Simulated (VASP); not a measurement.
**MgSe: single point with PBE**

The system is MgSe.

```
Mg Se
1.0
     4.34811    0.00000    0.00000
    -2.17406    3.76557    0.00000
     0.00000    0.00000    6.81672
Mg Se
2 2
Direct
  0.66667 0.33333 0.49831
  0.33333 0.66667 0.99831
  0.66667 0.33333 0.87669
  0.33333 0.66667 0.37669
```

This cell differs from its parent crystal: equal xx and yy strain of +3 %.

| Property | Result |
| --- | --- |
| Program | VASP 6.6.1 |
| Task | single point |
| Functional | PBE |
| Potentials or basis | VASP PAW PBE potentials, release 64 (Mg, Se) |
| Cutoff | 600 eV |
| k mesh | 7 × 7 × 4 |
| Occupations | fermi-dirac, width 0.01 eV |
| Spin | no spin polarisation |

| Quantity | Value |
| --- | --- |
| Pressure | -1.5 GPa |
| Largest force | 0.174 eV/Å |
| Band gap on the k mesh | 2.36 eV |

Forces on the atoms (eV/Å):
```
Mg   0.000  0.000 -0.174
Mg   0.000  0.000 -0.174
Se   0.000  0.000  0.174
Se   0.000  0.000  0.174
```

Stress tensor (GPa, compression positive):
```
-2.21  0.00  0.00
 0.00 -2.21  0.00
 0.00  0.00 -0.05
```

Levels at points of the mesh, in eV from the valence-band top:
```csv
k point,band 5,band 6,band 7,band 8,band 9,band 10,band 11,band 12
"(0.00, 0.00, 0.00)",-0.58,-0.12,-0.12,0.00,2.36,3.58,6.52,6.52
"(0.00, 0.00, 0.50)",-0.36,-0.36,-0.36,-0.36,3.84,3.84,6.72,6.72
```

Run time: 92 s on 1 thread of Intel Xeon 8259CL, on a shared host, peak memory 0.26 GiB.

Caveat: the cell differs from its parent crystal (equal xx and yy strain of +3 %).
